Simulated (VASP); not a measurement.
# Cr (P6/mmm) in VASP: further runs, part 3 of 3

VASP 6.6.1. The steps go on from the part before.

**5. Relaxation of cell and atoms, BLYP**

This run uses another cell than the first one, of 11.99 Å³/atom.

Contents of INCAR:

```
SYSTEM = Cr
  AGGAC = 1.0
  AGGAX = 1.0
  ALDAC = 0.0
  ALDAX = 1.0
  ALGO = Normal
  EDIFF = 1E-6
  EDIFFG = -0.01
  ENCUT = 600
  GGA = B5
  IBRION = 2
  ISIF = 3
  ISMEAR = -1
  LASPH = .TRUE.
  LCHARG = .FALSE.
  LREAL = .FALSE.
  LWAVE = .FALSE.
  NELM = 100
  NSW = 80
  PREC = Accurate
  SIGMA = 0.1
```

Contents of KPOINTS:

```
k-points
0
G
  9 9 13
  0 0 0
```

Contents of POSCAR:

```
Cr
1.0
    4.0770582338      0.0000000000      0.0000000000
   -2.0385291169      3.5308360031      0.0000000000
    0.0000000000      0.0000000000      2.4992366973
Cr
3
Direct
    0.0000000000      0.0000000000      0.0000000000
    0.3333333333      0.6666666667      0.5000000000
    0.6666666667      0.3333333333      0.5000000000
```

Potentials or basis: VASP PAW PBE potentials, release 64 (Cr_pv).

On the command line:

```bash
> cat potpaw_PBE.64/Cr_pv/POTCAR > POTCAR
> mpirun -np 1 vasp_std > vasp.out
```

OUTCAR:

```text
SYSTEM = Cr
   EDIFF = 1E-6
   EDIFFG = -0.01
   ENCUT = 600
   GGA = B5
   IBRION = 2
   ISIF = 3
   ISMEAR = -1
   LASPH = .TRUE.
   LREAL = .FALSE.
   NELM = 100
   NSW = 80
   PREC = Accurate

 ion  position               nearest neighbor table
   1  0.000  0.000  0.000-   2 2.67   3 2.67   2 2.67   3 2.67   2 2.67   2 2.67   3 2.67   3 2.67
                             3 2.67   3 2.67   2 2.67   2 2.67
   2  0.333  0.667  0.500-   3 2.35   3 2.35   3 2.35   1 2.67   1 2.67   1 2.67   1 2.67   1 2.67
                             1 2.67
   3  0.667  0.333  0.500-   2 2.35   2 2.35   2 2.35   1 2.67   1 2.67   1 2.67   1 2.67   1 2.67
                             1 2.67

  LATTYP: Found a hexagonal cell.
 ALAT       =     4.0770582338
 C/A-ratio  =     0.6130000000

  Lattice vectors:

 A1 = (   4.0770582338,   0.0000000000,   0.0000000000)
 A2 = (  -2.0385291169,   3.5308360031,   0.0000000000)
 A3 = (   0.0000000000,   0.0000000000,   2.4992366973)

Analysis of symmetry for initial positions (statically):
=====================================================================
 Subroutine PRICEL returns:
 Original cell was already a primitive cell.

 Routine SETGRP: Setting up the symmetry group for a
 hexagonal supercell.

 Subroutine GETGRP returns: Found 24 space group operations
 (whereof 24 operations were pure point group operations)
 out of a pool of 24 trial point group operations.

The static configuration has the point symmetry D_6h.

Analysis of symmetry for dynamics (positions and initial velocities):
=====================================================================
 Subroutine PRICEL returns:
 Original cell was already a primitive cell.

 Routine SETGRP: Setting up the symmetry group for a
 hexagonal supercell.

 Subroutine GETGRP returns: Found 24 space group operations
 (whereof 24 operations were pure point group operations)
 out of a pool of 24 trial point group operations.

The dynamic configuration has the point symmetry D_6h.

 Subroutine INISYM returns: Found 24 space group operations
 (whereof 24 operations are pure point group operations),
 and found     1 'primitive' translations

----------------------------------------------------------------------------------------

                                     Primitive cell

  volume of cell :      35.9776

  direct lattice vectors                    reciprocal lattice vectors
     4.077058234  0.000000000  0.000000000     0.245274888  0.141609522  0.000000000
    -2.038529117  3.530836003  0.000000000     0.000000000  0.283219045  0.000000000
     0.000000000  0.000000000  2.499236697     0.000000000  0.000000000  0.400122166

  length of vectors
     4.077058234  4.077058234  2.499236697     0.283219045  0.283219045  0.400122166

  position of ions in fractional coordinates (direct lattice)
     0.000000000  0.000000000  0.000000000
     0.333333333  0.666666667  0.500000000
     0.666666667  0.333333333  0.500000000

  ion indices of the primitive-cell ions
   primitive index   ion index
                 1           1
                 2           2
                 3           3

----------------------------------------------------------------------------------------
[... 29 lines left out ...]
  0.222222 -0.000000  0.000000      6.000000
  0.333333  0.000000  0.000000      6.000000
  0.444444 -0.000000  0.000000      6.000000
  0.111111  0.111111  0.000000      6.000000
[... 16 lines left out ...]
  0.333333  0.222222  0.076923     24.000000
  0.333333  0.333333  0.076923      4.000000
 [... further k-points ...]
   k-points           NKPTS =     84   k-points in BZ     NKDIM =     84   number of bands    NBANDS=     22
   number of dos      NEDOS =    301   number of ions     NIONS =      3
   total plane-waves  NPLWV =  25920
   dimension x,y,z NGX =    36 NGY =   36 NGZ =   20
   dimension x,y,z NGXF=    72 NGYF=   72 NGZF=   40
   ions per type =               3
   NGX,Y,Z   is equivalent  to a cutoff of  14.68, 14.68, 13.30 a.u.
   NGXF,Y,Z  is equivalent  to a cutoff of  29.36, 29.36, 26.61 a.u.
 SYSTEM =  Cr
   PREC   = accura    normal or accurate (medium, high low for compatibility)
   ISTART =      0    job   : 0-new  1-cont  2-samecut
   ICHARG =      2    charge: 1-file 2-atom 10-const
   ISPIN  =      1    spin polarized calculation?
   LNONCOLLINEAR =      F non collinear calculations
   LSORBIT =      F    spin-orbit coupling
   LASPH  =      T    aspherical Exc in radial PAW
   ENCUT  =  600.0 eV  44.10 Ry    6.64 a.u.   8.14  8.14  4.99*2*pi/ulx,y,z
   NELM   =    100;   NELMIN=  2; NELMDL= -5     # of ELM steps
   EDIFF  = 0.1E-05   stopping-criterion for ELM
   LREAL  =      F    real-space projection
   EDIFFG = -.1E-01   stopping-criterion for IOM
   NSW    =     80    number of steps for IOM
   IBRION =      2    ionic relax: 0-MD 1-quasi-New 2-CG
   NFREE  =      1    steps in history (QN), initial steepest desc. (CG)
   ISIF   =      3    stress and relaxation
   ISYM   =      2    0-nonsym 1-usesym 2-fastsym
   POTIM  = 0.5000    time-step for ionic-motion
   TEBEG  =    0.0;   TEEND  =   0.0 temperature during run
   PSTRESS=    0.0 pullay stress
   NELECT =      36.0000    total number of electrons
   NUPDOWN=      -1.0000    fix difference up-down
   EMIN   =  10.00;   EMAX   =-10.00  energy-range for DOS
   EFERMI =   0.00;   METHOD = LEGACY
   ISMEAR =    -1;   SIGMA  =   0.10  broadening in eV -4-tet -1-fermi 0-gaus
   EFERMI_NEDOS =   21; number of points for ismear=-14 and -15
   IALGO  =     38    algorithm
   IMIX   =      4    mixing-type and parameters
     AMIX     =   0.40;   BMIX     =  1.00
     AMIX_MAG =   1.60;   BMIX_MAG =  1.00
  volume/ion in A,a.u.               =      11.99        80.93
  Fermi-wavevector in a.u.,A,eV,Ry     =   1.637439  3.094310 36.480015  2.681205
  Thomas-Fermi vector in A             =   2.728578
   LORBIT       =      0    0 simple, 1 ext, 2 COOP (PROOUT), +10 PAW based schemes
   GGA     = B5    functional components
   LHFCALC =     F    Hartree Fock is set to
   AEXX    =    0.0000 exact exchange contribution
   IVDW    =     0    specifies the selected vdW correction
   LEPSILON=     F    determine dielectric tensor
   LRPA    =     F    only Hartree local field effects (RPA)
 conjugate gradient relaxation of ions
 non-spin polarized calculation
  energy-cutoff  :      600.00
  volume of cell :       35.98
 maximum number of plane-waves:      1222
 NGX is ok and might be reduce to    36
   NGX = 17   NGY = 17   NGZ =  9

--------------------------------------- Ionic step        1  -------------------------------------------

 number of electron      36.0000009 magnetization

 Free energy of the ion-electron system (eV)
  ---------------------------------------------------
  ext. energy  EPLUGINS =         0.00000000
  ---------------------------------------------------
  free energy    TOTEN  =       -23.79162909 eV

  energy without entropy =      -23.57657492  energy(sigma->0) =      -23.68410200

------------------------ aborting loop because EDIFF is reached ----------------------------------------

  FORCE on cell =-STRESS in cart. coord.  units (eV):
  Direction    XX          YY          ZZ          XY          YZ          ZX
  --------------------------------------------------------------------------------------
  -------------------------------------------------------------------------------------
  Total        3.2691278      3.2691278     -2.5880137      0.0000000      0.0000000     -0.0000000
  in kB      145.5829903    145.5829903   -115.2511594      0.0000000      0.0000000     -0.0000000
  external PRESSURE =      58.6382738 kB  Pullay stress =       0.0000000 kB
[... 61 lines left out ...]
--------------------------------------- Ionic step        3  -------------------------------------------

 number of electron      35.9999997 magnetization

 E-fermi :   9.9827     XC(G=0): -12.5011

 val. band max:        9.9799994577   @ k =   0.1111   0.1111   0.4615
 cond. band min:       9.9857696313   @ k =   0.3333   0.1111   0.0000
 fundamental gap:      0.0057701736
 Fermi energy:         9.9826797044

 k-point     1 :       0.0000    0.0000    0.0000
  band No.  band energies     occupation
      1     -32.9629      2.00000
      2     -32.9629      2.00000
      3     -32.9358      2.00000
      4     -32.9358      2.00000
      5     -32.5274      2.00000
      6     -32.4970      2.00000
[... 775 lines left out ...]
--------------------------------------- Ionic step        8  -------------------------------------------

 number of electron      36.0000016 magnetization

 Free energy of the ion-electron system (eV)
  ---------------------------------------------------
  ext. energy  EPLUGINS =         0.00000000
  ---------------------------------------------------
  free energy    TOTEN  =       -24.13050185 eV

  energy without entropy =      -23.97522424  energy(sigma->0) =      -24.05286304

 E-fermi :  10.5673     XC(G=0): -12.7306

 val. band max:       10.5656557934   @ k =   0.2222  -0.0000   0.4615
 cond. band min:      10.5681684289   @ k =   0.1111   0.1111   0.1538
 fundamental gap:      0.0025126355
 Fermi energy:        10.5673308364

 k-point     1 :       0.0000    0.0000    0.0000
  band No.  band energies     occupation
      1     -32.4134      2.00000
      2     -32.4134      2.00000
      3     -32.4121      2.00000
      4     -32.4121      2.00000
      5     -31.9199      2.00000
      6     -31.9199      2.00000
[... 621 lines left out ...]
  FREE ENERGIE OF THE ION-ELECTRON SYSTEM (eV)
  ---------------------------------------------------
  free  energy   TOTEN  =       -24.1305018490 eV

  energy  without entropy=      -23.9752242352  energy(sigma->0) =      -24.05286304

 reached required accuracy - stopping structural energy minimisation
```

Wall time 11 min (1 thread of Intel Xeon 8259CL, shared host); peak memory 0.21 GiB.

What came out:

* Free energy: -24.1305 eV
* Relaxed volume: 12.25 Å³/atom
* Relaxed cell: a = 4.290 Å, b = 4.290 Å, c = 2.306 Å, α = 90.00°, β = 90.00°, γ = 120.00°
* Space group after relaxing (to 0.1 Å): P6/mmm (No. 191)
* Energy gained by relaxing: 113.0 meV/atom
* Ionic steps: 8
* Pressure after relaxing: 0.0 GPa
* Band gap on the k mesh: zero (bands 18 and 19 overlap by 0.80 eV)

The path:
| step | energy change (eV) | largest force (eV/Å) | pressure (GPa) | volume (Å³) |
| --- | --- | --- | --- | --- |
| 1 | 0.0000 | 0.0000 | 5.86 | 35.98 |
| 2 | -0.2686 | 0.0000 | -7.81 | 38.20 |
| 3 | -0.2710 | 0.0000 | -8.57 | 38.35 |
| 4 | -0.2255 | 0.0000 | 7.58 | 35.82 |
| 5 | -0.3335 | 0.0000 | -2.65 | 37.23 |
| 6 | -0.3335 | 0.0000 | -2.35 | 37.20 |
| 7 | -0.3370 | 0.0000 | 1.38 | 36.50 |
| 8 | -0.3389 | 0.0000 | -0.02 | 36.76 |

Final structure:
```
CELL_PARAMETERS angstrom
4.29004 0.00000 0.00000
-2.14502 3.71528 0.00000
0.00000 0.00000 2.30627
ATOMIC_POSITIONS crystal
Cr 0.00000 0.00000 0.00000
Cr 0.33333 0.66667 0.50000
Cr 0.66667 0.33333 0.50000
```

Caveat: the PAW data sets were made with another functional, which shifts forces and pressure a little; the run has no spin polarisation. Spin polarisation is off, so any magnetic state and its effect on volume and gap are missing.

**6. Single point, BLYP**

This run uses another cell than the first one, of 12.26 Å³/atom.

Contents of INCAR:

```
  PREC = Accurate
  ENCUT = 520
  EDIFF = 1E-7
  ISMEAR = -1
  SIGMA = 0.1
  LREAL = False
  LASPH = True
  NELM = 80
  ALGO = Normal
  ISIF = 2
  LWAVE = False
  LCHARG = False
  GGA = B5
  ALDAX = 1.0
  AGGAX = 1.0
  AGGAC = 1.0
  ALDAC = 0.0
  NBANDS = 25
```

Contents of KPOINTS:

```
Automatic mesh
0
Gamma
  9 9 13
```

Contents of POSCAR:

```
Cr
1.0
    4.2904483591      0.0000000000      0.0000000000
   -2.1452241795      3.7156372726      0.0000000000
    0.0000000000      0.0000000000      2.3063993473
Cr
3
Direct
    1.0000000000      0.0000000000      0.0000000000
    0.3333333333      0.6666666667      0.5000000000
    0.6666666667      0.3333333333      0.5000000000
```

Potentials or basis: VASP PAW PBE potentials, release 64 (Cr_pv).

On the command line:

```bash
> cat potpaw_PBE.64/Cr_pv/POTCAR > POTCAR
> mpirun -np 1 vasp_std > vasp.out
```

Run time: 50 s. Hardware: 1 thread of Intel Xeon 6975P-C (Granite Rapids), shared host; peak memory 0.18 GiB.

The run converged. Its results:

```yaml
Free_energy: -24.1295 eV
Pressure: -0.1 GPa
Band_gap_on_the_k_mesh: zero (bands 18 and 19 overlap by 0.80 eV)
```

Levels at points of the mesh, in eV from the Fermi level:
| k point | band 14 | band 15 | band 16 | band 17 | band 18 | band 19 | band 20 | band 21 | band 22 | band 23 |
| --- | --- | --- | --- | --- | --- | --- | --- | --- | --- | --- |
| (0.00, 0.00, 0.00) | -1.99 | -1.92 | -1.92 | -1.84 | -0.35 | -0.35 | 1.28 | 1.28 | 1.34 | 1.34 |

Caveat: the PAW data sets were made with another functional, which shifts forces and pressure a little; the run has no spin polarisation. Spin polarisation is off, so any magnetic state and its effect on volume and gap are missing.
